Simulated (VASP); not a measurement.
A run of VASP 6.6.1 is set up as follows.

File INCAR:

```
  ALGO = Normal
  EDIFF = 1E-6
  ENCUT = 520
  GGA = PS
  ISIF = 2
  ISMEAR = -1
  LASPH = T
  LCHARG = T
  LELF = T
  LREAL = F
  LVHAR = T
  LWAVE = F
  NBANDS = 16
  NELM = 80
  PREC = Accurate
  SIGMA = 0.02
```

Contents of KPOINTS:

```
k-points
0
Gamma
  12 12 4
```

POSCAR

```
MgO
1.0
    3.3019727028      0.0000000001      0.0000000000
   -1.6509863515      2.8595922432      0.0000000000
    0.0000000000      0.0000000000      5.0244785980
Mg O
2 2
Direct
    0.3333333333      0.6666666667     -0.0108833784
    0.6666666667      0.3333333333      0.4891166216
    0.3333333333      0.6666666667      0.3858833784
    0.6666666667      0.3333333333      0.8858833784
```

Potentials or basis: VASP PAW PBE potentials, release 64 (Mg, O).

Command:

```sh
$ cat potpaw_PBE.64/Mg/POTCAR potpaw_PBE.64/O/POTCAR > POTCAR
$ mpirun -np 1 vasp_std > vasp.out
```

What does it give for the pressure?

-0.3 GPa.

Predict the band gap on the k mesh.

3.36 eV.

Caveat: the structure was generated, so it needn't be the stable form of MgO; the PAW data sets were made with another functional, which shifts forces and pressure a little. A k mesh can miss the band edges.

The PBEsol single point behind this (4 atoms in its input) needed 36 s on one MPI rank of Intel Xeon Platinum 8375C (Ice Lake). The host was shared with other jobs, which can slow a run.
